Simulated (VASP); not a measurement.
Input of a VASP 6.6.1 run:

File INCAR:

```
PREC = Accurate ; ENCUT = 600
EDIFF = 1E-7 ; ISMEAR = 0
SIGMA = 0.1 ; LREAL = F
LASPH = T ; NELM = 100
ALGO = Normal ; ISIF = 3
LWAVE = F ; LCHARG = F
GGA = PE ; IBRION = 2
NSW = 100 ; EDIFFG = -0.01
```

The input KPOINTS:

```
Automatic mesh
0
Gamma
  6 6 14
```

File POSCAR:

```
SiSe4
1.0
    6.8839641747      0.0000000000      0.0000000000
    0.0000000000      6.8839641747      0.0000000000
    0.0000000000      0.0000000000      2.8022778940
Si Se
1 4
Direct
    0.0000000000      0.0000000000      0.0000000000
    0.8321266744      0.5000000000      0.5000000000
    0.1678733256      0.5000000000      0.5000000000
    0.5000000000      0.8321266744      0.5000000000
    0.5000000000      0.1678733256      0.5000000000
```

Potentials or basis: VASP PAW PBE potentials, release 64 (Si, Se).

Run with:

```sh
$ cat potpaw_PBE.64/Si/POTCAR potpaw_PBE.64/Se/POTCAR > POTCAR
$ mpirun -np 1 vasp_std > vasp.out
```

**Question.** Predict the relaxed cell.

**Answer.** a = 6.794 Å, b = 6.794 Å, c = 2.658 Å, α = 90.00°, β = 90.00°, γ = 90.00°.

**Question.** What does it give for the space group after relaxing (to 0.1 Å)?

**Answer.** P4/mmm (No. 123).

**Question.** What does it give for the band gap on the k mesh?

**Answer.** Zero (bands 14 and 15 overlap by 2.40 eV).

**Question.** Estimate the relaxed volume.

**Answer.** 24.54 Å³/atom.

Forces on the atoms (eV/Å):
```
Si   0.000  0.000  0.000
Se  -0.006  0.000  0.000
Se   0.006  0.000  0.000
Se   0.000 -0.006  0.000
Se   0.000  0.006  0.000
```

Time and hardware: the PBE cell relaxation behind this (5 atoms in its input) took 22 min (wall time) on one MPI rank of Intel Xeon 6975P-C (Granite Rapids). The host was shared, so the time is rough.
